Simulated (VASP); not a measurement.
# Pd (Fm-3m) in VASP: a series of runs

Runs on Pd. Level: PBEsol. Tasks: relaxation of cell and atoms, single point.

All numbers are computed with VASP 6.6.1; they aren't measurements. Logs are shortened: lines on timing, memory, paths and dates and some standing lists are left out, and cuts for length are marked.

## Step 1: The cell of the first run

Symmetry: Fm-3m, No. 225, cubic system. The conventional cell has a = 3.900 Å, b = 3.900 Å, c = 3.900 Å, α = 90.00°, β = 90.00°, γ = 90.00°. Within 3.6 Å of Pd (site symmetry m-3m) lie 12 Pd at 2.76 Å.

## Step 2: Relaxation of cell and atoms, PBEsol

INCAR reads:

```
SYSTEM = Pd
PREC = Accurate
ENCUT = 500
EDIFF = 1E-7
ISMEAR = 0
SIGMA = 0.1
LREAL = .False.
LASPH = .True.
NELM = 120
ALGO = Normal
ISIF = 3
LWAVE = .False.
LCHARG = .False.
GGA = PS
IBRION = 2
NSW = 80
EDIFFG = -0.003
GGA_COMPAT = .False.
NELMIN = 4
```

KPOINTS reads:

```
regular mesh
0
Gamma
  12 12 12
  0 0 0
```

POSCAR reads:

```
Pd
1.0
    0.0000000000      1.9500000000      1.9500000000
    1.9500000000      0.0000000000      1.9500000000
    1.9500000000      1.9500000000      0.0000000000
Pd
1
Direct
    0.0000000000      0.0000000000      0.0000000000
```

Potentials or basis: VASP PAW PBE potentials, release 64 (Pd).

The run is started by

```
> cat potpaw_PBE.64/Pd/POTCAR > POTCAR
> mpirun -np 1 vasp_std > vasp.out
```

OUTCAR:

```text
SYSTEM = Pd
   PREC = Accurate
   ENCUT = 500
   EDIFF = 1E-7
   ISMEAR = 0
   LREAL = .False.
   LASPH = .True.
   NELM = 120
   ISIF = 3
   GGA = PS
   IBRION = 2
   NSW = 80
   EDIFFG = -0.003
   NELMIN = 4

 ion  position               nearest neighbor table
   1  0.000  0.000  0.000-

  LATTYP: Found a face centered cubic cell.
 ALAT       =     3.9000000000

  Lattice vectors:

 A1 = (   0.0000000000,   1.9500000000,   1.9500000000)
 A2 = (   1.9500000000,   0.0000000000,   1.9500000000)
 A3 = (   1.9500000000,   1.9500000000,   0.0000000000)

Analysis of symmetry for initial positions (statically):
=====================================================================
 Subroutine PRICEL returns:
 Original cell was already a primitive cell.

 Routine SETGRP: Setting up the symmetry group for a
 face centered cubic supercell.

 Subroutine GETGRP returns: Found 48 space group operations
 (whereof 48 operations were pure point group operations)
 out of a pool of 48 trial point group operations.

The static configuration has the point symmetry O_h .

Analysis of symmetry for dynamics (positions and initial velocities):
=====================================================================
 Subroutine PRICEL returns:
 Original cell was already a primitive cell.

 Routine SETGRP: Setting up the symmetry group for a
 face centered cubic supercell.

 Subroutine GETGRP returns: Found 48 space group operations
 (whereof 48 operations were pure point group operations)
 out of a pool of 48 trial point group operations.

The dynamic configuration has the point symmetry O_h .

 Subroutine INISYM returns: Found 48 space group operations
 (whereof 48 operations are pure point group operations),
 and found     1 'primitive' translations

----------------------------------------------------------------------------------------

                                     Primitive cell

  volume of cell :      14.8297

  direct lattice vectors                    reciprocal lattice vectors
     0.000000000  1.950000000  1.950000000    -0.256410256  0.256410256  0.256410256
     1.950000000  0.000000000  1.950000000     0.256410256 -0.256410256  0.256410256
     1.950000000  1.950000000  0.000000000     0.256410256  0.256410256 -0.256410256

  length of vectors
     2.757716447  2.757716447  2.757716447     0.444115592  0.444115592  0.444115592

  position of ions in fractional coordinates (direct lattice)
     0.000000000  0.000000000  0.000000000

  ion indices of the primitive-cell ions
[... 83 lines left out ...]
   TEBEG  =    0.0;   TEEND  =   0.0 temperature during run
   PSTRESS=    0.0 pullay stress
   NELECT =      10.0000    total number of electrons
   NUPDOWN=      -1.0000    fix difference up-down
   EMIN   =  10.00;   EMAX   =-10.00  energy-range for DOS
   EFERMI =   0.00;   METHOD = LEGACY
   ISMEAR =     0;   SIGMA  =   0.10  broadening in eV -4-tet -1-fermi 0-gaus
   EFERMI_NEDOS =   21; number of points for ismear=-14 and -15
   IALGO  =     38    algorithm
   IMIX   =      4    mixing-type and parameters
     AMIX     =   0.40;   BMIX     =  1.00
     AMIX_MAG =   1.60;   BMIX_MAG =  1.00
  volume/ion in A,a.u.               =      14.83       100.08
  Fermi-wavevector in a.u.,A,eV,Ry     =   1.435589  2.712870 28.040474  2.060917
  Thomas-Fermi vector in A             =   2.554871
   LORBIT       =      0    0 simple, 1 ext, 2 COOP (PROOUT), +10 PAW based schemes
   GGA     = PS    functional components
   LHFCALC =     F    Hartree Fock is set to
   AEXX    =    0.0000 exact exchange contribution
   IVDW    =     0    specifies the selected vdW correction
   LEPSILON=     F    determine dielectric tensor
   LRPA    =     F    only Hartree local field effects (RPA)
 conjugate gradient relaxation of ions
 non-spin polarized calculation
 Gauss-broadening in eV      SIGMA  =   0.10
  energy-cutoff  :      500.00
  volume of cell :       14.83
 maximum number of plane-waves:       388
   NGX =  9   NGY =  9   NGZ =  9

--------------------------------------- Ionic step        1  -------------------------------------------

 number of electron      10.0000000 magnetization

 number of electron       9.9999998 magnetization

 Free energy of the ion-electron system (eV)
  ---------------------------------------------------
  ext. energy  EPLUGINS =         0.00000000
  ---------------------------------------------------
  free energy    TOTEN  =        -5.96729488 eV

  energy without entropy =       -5.95422525  energy(sigma->0) =       -5.96076007

------------------------ aborting loop because EDIFF is reached ----------------------------------------

  FORCE on cell =-STRESS in cart. coord.  units (eV):
  Direction    XX          YY          ZZ          XY          YZ          ZX
  --------------------------------------------------------------------------------------
  -------------------------------------------------------------------------------------
  Total       -0.3914997     -0.3914997     -0.3914997      0.0000000      0.0000000     -0.0000000
  in kB      -42.2968664    -42.2968664    -42.2968664      0.0000000      0.0000000     -0.0000000
  external PRESSURE =     -42.2968664 kB  Pullay stress =       0.0000000 kB
[... 22 lines left out ...]
--------------------------------------- Ionic step        2  -------------------------------------------

 number of electron      10.0000004 magnetization

 E-fermi :  10.4892     XC(G=0): -13.7075

 val. band max:       10.4880262895   @ k =  -0.4167   0.3333   0.0833
 cond. band min:      10.4898032427   @ k =   0.4167   0.2500   0.0000
 fundamental gap:      0.0017769533
 Fermi energy:        10.4891862245

 k-point     1 :       0.0000    0.0000    0.0000
  band No.  band energies     occupation
      1       2.8712      2.00000
      2       7.4081      2.00000
      3       7.4081      2.00000
      4       7.4081      2.00000
      5       9.1849      2.00000
      6       9.1849      2.00000
      7      27.6603      0.00000
      8      32.7319      0.00000
      9      32.7319      0.00000
[... 415 lines left out ...]
--------------------------------------- Ionic step        6  -------------------------------------------

 number of electron      10.0000002 magnetization

 Free energy of the ion-electron system (eV)
  ---------------------------------------------------
  ext. energy  EPLUGINS =         0.00000000
  ---------------------------------------------------
  free energy    TOTEN  =        -5.97169772 eV

  energy without entropy =       -5.95905592  energy(sigma->0) =       -5.96537682

 E-fermi :   9.8695     XC(G=0): -13.4876

 val. band max:        9.8680982932   @ k =   0.4167   0.2500   0.0000
 cond. band min:       9.8727475527   @ k =   0.5000   0.0000   0.0000
 fundamental gap:      0.0046492595
 Fermi energy:         9.8694986584

 k-point     1 :       0.0000    0.0000    0.0000
  band No.  band energies     occupation
      1       2.5350      2.00000
      2       6.9595      2.00000
      3       6.9595      2.00000
      4       6.9595      2.00000
      5       8.6379      2.00000
      6       8.6379      2.00000
      7      27.0401      0.00000
      8      31.9084      0.00000
      9      31.9084      0.00000
[... 304 lines left out ...]
  FREE ENERGIE OF THE ION-ELECTRON SYSTEM (eV)
  ---------------------------------------------------
  free  energy   TOTEN  =        -5.9716977196 eV

  energy  without entropy=       -5.9590559235  energy(sigma->0) =       -5.96537682

 reached required accuracy - stopping structural energy minimisation
```

It took 36 s on 1 thread of Intel Xeon 8481C, shared host; peak memory 0.14 GiB.

What came out:

```yaml
Free_energy: -5.9717 eV
Relaxed_volume: 14.50 Å³/atom
Relaxed_cell: a = 2.737 Å, b = 2.737 Å, c = 2.737 Å, α = 60.00°, β = 60.00°, γ = 60.00°
Space_group_after_relaxing_to_0.1_Å: Fm-3m (No. 225)
Energy_gained_by_relaxing: 4.4 meV/atom
Ionic_steps: 6
Pressure_after_relaxing: 0.0 GPa
Band_gap_on_the_k_mesh: zero (bands 5 and 6 overlap by 1.63 eV)
```

The path:
| step | energy change (eV) | largest force (eV/Å) | pressure (GPa) | volume (Å³) |
| --- | --- | --- | --- | --- |
| 1 | 0.0000 | 0.0000 | -4.23 | 14.83 |
| 2 | 0.0075 | 0.0000 | 7.92 | 14.01 |
| 3 | -0.0044 | 0.0000 | -0.04 | 14.51 |
| 4 | -0.0044 | 0.0000 | 0.05 | 14.50 |
| 5 | -0.0044 | 0.0000 | -0.07 | 14.51 |
| 6 | -0.0044 | 0.0000 | 0.01 | 14.50 |

Final structure:
```
Pd
1.0
     0.00000    1.93565    1.93565
     1.93565    0.00000    1.93565
     1.93565    1.93565    0.00000
Pd
1
Direct
  0.00000 0.00000 0.00000
```

Levels at points of the mesh, in eV from the Fermi level:
```tsv
k point	band 3	band 4	band 5	band 6	band 7	band 8
(0.00, 0.00, 0.00)	-2.91	-2.91	-1.23	-1.23	17.17	22.04
(0.50, 0.00, 0.00)	-2.95	0.00	0.00	0.92	7.43	16.53
(0.50, 0.50, 0.00)	-0.02	0.32	0.32	3.29	10.92	13.24
```

Caveat: the PAW data sets were made with another functional, which shifts forces and pressure a little.

## Step 3: Single point, PBEsol

This run uses another cell than the first one, of 14.53 Å³/atom.

INCAR reads:

```
SYSTEM = Pd
ALGO = Normal
EDIFF = 1E-6
ENCUT = 500
GGA = PS
GGA_COMPAT = .FALSE.
ISIF = 2
ISMEAR = 0
LASPH = .TRUE.
LCHARG = .TRUE.
LELF = .TRUE.
LREAL = .FALSE.
LVHAR = .TRUE.
LWAVE = .FALSE.
NBANDS = 11
NELM = 120
PREC = Accurate
SIGMA = 0.1
```

KPOINTS reads:

```
k-points
0
G
  12 12 12
  0 0 0
```

POSCAR reads:

```
Pd
1.0
    0.0000000000      1.9366898096      1.9366898096
    1.9366898096      0.0000000000      1.9366898096
    1.9366898096      1.9366898096      0.0000000000
Pd
1
Direct
    0.0000000000      0.0000000000      0.0000000000
```

Potentials or basis: VASP PAW PBE potentials, release 64 (Pd).

The run is started by

```
> cat potpaw_PBE.64/Pd/POTCAR > POTCAR
> mpirun -np 1 vasp_std > vasp.out
```

OUTCAR:

```text
SYSTEM = Pd
   EDIFF = 1E-6
   ENCUT = 500
   GGA = PS
   ISIF = 2
   ISMEAR = 0
   LASPH = .TRUE.
   LREAL = .FALSE.
   NELM = 120
   PREC = Accurate

 ion  position               nearest neighbor table
   1  0.000  0.000  0.000-

  LATTYP: Found a face centered cubic cell.
 ALAT       =     3.8733796192

  Lattice vectors:

 A1 = (   0.0000000000,   1.9366898096,   1.9366898096)
 A2 = (   1.9366898096,   0.0000000000,   1.9366898096)
 A3 = (   1.9366898096,   1.9366898096,   0.0000000000)

Analysis of symmetry for initial positions (statically):
=====================================================================
 Subroutine PRICEL returns:
 Original cell was already a primitive cell.

 Routine SETGRP: Setting up the symmetry group for a
 face centered cubic supercell.

 Subroutine GETGRP returns: Found 48 space group operations
 (whereof 48 operations were pure point group operations)
 out of a pool of 48 trial point group operations.

The static configuration has the point symmetry O_h .

Analysis of symmetry for dynamics (positions and initial velocities):
=====================================================================
 Subroutine PRICEL returns:
 Original cell was already a primitive cell.

 Routine SETGRP: Setting up the symmetry group for a
 face centered cubic supercell.

 Subroutine GETGRP returns: Found 48 space group operations
 (whereof 48 operations were pure point group operations)
 out of a pool of 48 trial point group operations.

The dynamic configuration has the point symmetry O_h .

 Subroutine INISYM returns: Found 48 space group operations
 (whereof 48 operations are pure point group operations),
 and found     1 'primitive' translations

[... 115 lines left out ...]
  Thomas-Fermi vector in A             =   2.563636
   LORBIT       =      0    0 simple, 1 ext, 2 COOP (PROOUT), +10 PAW based schemes
   GGA     = PS    functional components
   LHFCALC =     F    Hartree Fock is set to
   AEXX    =    0.0000 exact exchange contribution
   IVDW    =     0    specifies the selected vdW correction
   LEPSILON=     F    determine dielectric tensor
   LRPA    =     F    only Hartree local field effects (RPA)
 non-spin polarized calculation
 Gauss-broadening in eV      SIGMA  =   0.10
  energy-cutoff  :      500.00
  volume of cell :       14.53
 maximum number of plane-waves:       380
   NGX =  9   NGY =  9   NGZ =  9

 number of electron      10.0000002 magnetization

 Free energy of the ion-electron system (eV)
  ---------------------------------------------------
  ext. energy  EPLUGINS =         0.00000000
  ---------------------------------------------------
  free energy    TOTEN  =        -5.97154133 eV

  energy without entropy =       -5.95886817  energy(sigma->0) =       -5.96520475

 E-fermi :   9.8417     XC(G=0): -13.4775

 val. band max:        9.8401740097   @ k =   0.4167   0.2500   0.0000
 cond. band min:       9.8448138978   @ k =   0.5000   0.0000   0.0000
 fundamental gap:      0.0046398882
 Fermi energy:         9.8416850091

 k-point     1 :       0.0000    0.0000    0.0000
  band No.  band energies     occupation
      1       2.5200      2.00000
      2       6.9393      2.00000
      3       6.9393      2.00000
      4       6.9393      2.00000
      5       8.6133      2.00000
      6       8.6133      2.00000
      7      27.0119      0.00000
      8      31.8709      0.00000
      9      31.8709      0.00000
     10      31.8709      0.00000
     11      35.8784      0.00000
[... 309 lines left out ...]
 k-point    24 :      -0.4167    0.1667    0.0000
  band No.  band energies     occupation
      1       5.0327      2.00000
      2       6.4519      2.00000
      3       7.4490      2.00000
      4       7.8558      2.00000
      5       9.6096      1.99897
      6      13.4670      0.00000
      7      17.5135      0.00000
      8      25.7520      0.00000
      9      28.7752      0.00000
     10      29.8518      0.00000
     11      35.9569      0.00000

 [... further k-points ...]

------------------------ aborting loop because EDIFF is reached ----------------------------------------

  FORCE on cell =-STRESS in cart. coord.  units (eV):
  Direction    XX          YY          ZZ          XY          YZ          ZX
  --------------------------------------------------------------------------------------
  -------------------------------------------------------------------------------------
  Total       -0.0260187     -0.0260187     -0.0260187      0.0000000      0.0000000      0.0000000
  in kB       -2.8693635     -2.8693635     -2.8693635      0.0000000      0.0000000      0.0000000
  external PRESSURE =      -2.8693635 kB  Pullay stress =       0.0000000 kB

 VOLUME and BASIS-vectors are now :
 -----------------------------------------------------------------------------
  energy-cutoff  :      500.00
  volume of cell :       14.53
      direct lattice vectors                 reciprocal lattice vectors
     0.000000000  1.936689810  1.936689810    -0.258172474  0.258172474  0.258172474
     1.936689810  0.000000000  1.936689810     0.258172474 -0.258172474  0.258172474
     1.936689810  1.936689810  0.000000000     0.258172474  0.258172474 -0.258172474

 POSITION                                       TOTAL-FORCE (eV/Angst)
 -----------------------------------------------------------------------------------
      0.00000      0.00000      0.00000         0.000000      0.000000      0.000000
 -----------------------------------------------------------------------------------
    total drift:                                0.000000     -0.000000      0.000000

  FREE ENERGIE OF THE ION-ELECTRON SYSTEM (eV)
  ---------------------------------------------------
  free  energy   TOTEN  =        -5.9715413339 eV

  energy  without entropy=       -5.9588681656  energy(sigma->0) =       -5.96520475
```

OSZICAR:

```text
N       E                     dE             d eps       ncg     rms          rms(c)
DAV:   1     0.397786724314E+02    0.39779E+02   -0.50781E+03  1600   0.832E+02
DAV:   2    -0.582719131374E+01   -0.45606E+02   -0.43909E+02  1803   0.179E+02
DAV:   3    -0.636325139712E+01   -0.53606E+00   -0.53475E+00  1860   0.208E+01
DAV:   4    -0.636568240216E+01   -0.24310E-02   -0.24307E-02  1911   0.148E+00
DAV:   5    -0.636570768439E+01   -0.25282E-04   -0.25282E-04  2063   0.138E-01    0.868E+00
DAV:   6    -0.598944824042E+01    0.37626E+00   -0.15184E+00  1941   0.100E+01    0.386E+00
DAV:   7    -0.597643284751E+01    0.13015E-01   -0.43100E-02  2105   0.134E+00    0.197E+00
DAV:   8    -0.597159225356E+01    0.48406E-02   -0.21251E-03  1958   0.455E-01    0.137E-01
DAV:   9    -0.597153666094E+01    0.55593E-04   -0.23404E-04  2049   0.133E-01    0.165E-02
DAV:  10    -0.597154206852E+01   -0.54076E-05   -0.51963E-06  1977   0.211E-02    0.121E-02
DAV:  11    -0.597154133385E+01    0.73466E-06   -0.25846E-07  1340   0.487E-03
   1 F= -.59715413E+01 E0= -.59652047E+01  d E =-.126732E-01
```

stdout:

```text
POSCAR found type information on POSCAR Pd
 POSCAR found :  1 types and       1 ions
 scaLAPACK will be used
 -----------------------------------------------------------------------------
|                                                                             |
|                                                                             |
|     You enforced a specific xc type in the INCAR file but a different       |
|     I HOPE YOU KNOW WHAT YOU ARE DOING!                                     |
|                                                                             |
 -----------------------------------------------------------------------------

 LDA part: xc-table for (Slater+PW92), standard interpolation
 POSCAR, INCAR and KPOINTS ok, starting setup
 FFT: planning ... GRIDC
 FFT: planning ... GRID_SOFT
 FFT: planning ... GRID
 WAVECAR not read
 entering main loop
```

Wall time 9.1 s (1 thread of Intel Xeon 8481C, shared host); peak memory 0.13 GiB.

What came out:

| Property | Result |
| --- | --- |
| Free energy | -5.9715 eV |
| Pressure | -0.3 GPa |
| Band gap on the k mesh | zero (bands 5 and 6 overlap by 1.62 eV) |

Caveat: the PAW data sets were made with another functional, which shifts forces and pressure a little.
